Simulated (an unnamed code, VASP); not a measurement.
**Sr: VASP beside the unnamed code**

The input INCAR:

```
ALGO = Fast
EDIFF = 1E-6
ENCUT = 520
ISIF = 2
ISMEAR = 0
LASPH = T
LCHARG = F
LREAL = F
LWAVE = F
NBANDS = 11
NELM = 60
PREC = Accurate
SIGMA = 0.05
```

Contents of KPOINTS:

```
k-points
0
Gamma
  6 6 8
```

File POSCAR:

```
Sr
1.0
   11.5992804724      0.0000000000      0.0000000000
   -5.7996402362     10.0452715548      0.0000000000
    0.0000000000      0.0000000000      3.9671393761
Sr
1
Direct
    0.0000000000      0.0000000000      0.0000000000
```

Input for the unnamed code:

```yaml
crystal:
  lattice:
    - [11.5992804724, 0.0, 0.0]
    - [-5.7996402362, 10.0452715548, 0.0]
    - [0.0, 0.0, 3.9671393761]
  atoms:
    - { symbol: Sr, position: [0.0, 0.0, 0.0] }
basis:
  ecutwfc: 420
kpoints:
  mp_grid: { grid: [6, 6, 8] }
hamiltonian:
  xc: lda
scf:
  occupations: { method: gaussian, width: 0.05 }
output:
  forces: true
  stress: true
  eigenvalues: true
```

Alike in both runs: task single point; functional LDA; k mesh 6 × 6 × 8; occupations gaussian, width 0.05 eV; no spin polarisation.

```csv
,VASP,unnamed code
version,VASP 6.6.1,unnamed code
potentials or method,"VASP PAW LDA potentials, release 64 (Sr_sv)","scalar-relativistic, plane waves, PAW"
plane-wave cutoff (eV),520,420
valence electrons in the cell,10,10
```

|  | VASP | unnamed code | unnamed code less VASP |
| --- | --- | --- | --- |
| gap on the k mesh at the Fermi level (eV) | none | none | - |
| pressure (GPa) | 0.1 | 0.1 | +0.01 |
| traceless stress, the component that is largest in VASP (GPa) | 0.11 | 0.13 | +0.017 |

LDA's correlation is that of Perdew and Zunger in VASP and of Perdew and Wang (1992) in the unnamed code. A gap of «none» marks a metal or a gap that the smearing closes.

Cost of the runs:

|  | VASP | unnamed code |
| --- | --- | --- |
| wall time | not given | 4.9 s |
| run on | 1 core | 1 thread |
| processor | Intel Xeon Platinum 8559C (Emerald Rapids) | not recorded |
| launch command | `mpirun -np 1 vasp_std > vasp.out` | `dft run input.yaml --threads 1 --pin off --max-ram 1228MiB --backend cpu --events-out ev --progress --plain --runs-dir out` |

Each run was timed once on a host shared with other jobs, which can slow it. A time includes anything else that the run computed. The unnamed code was a development build.
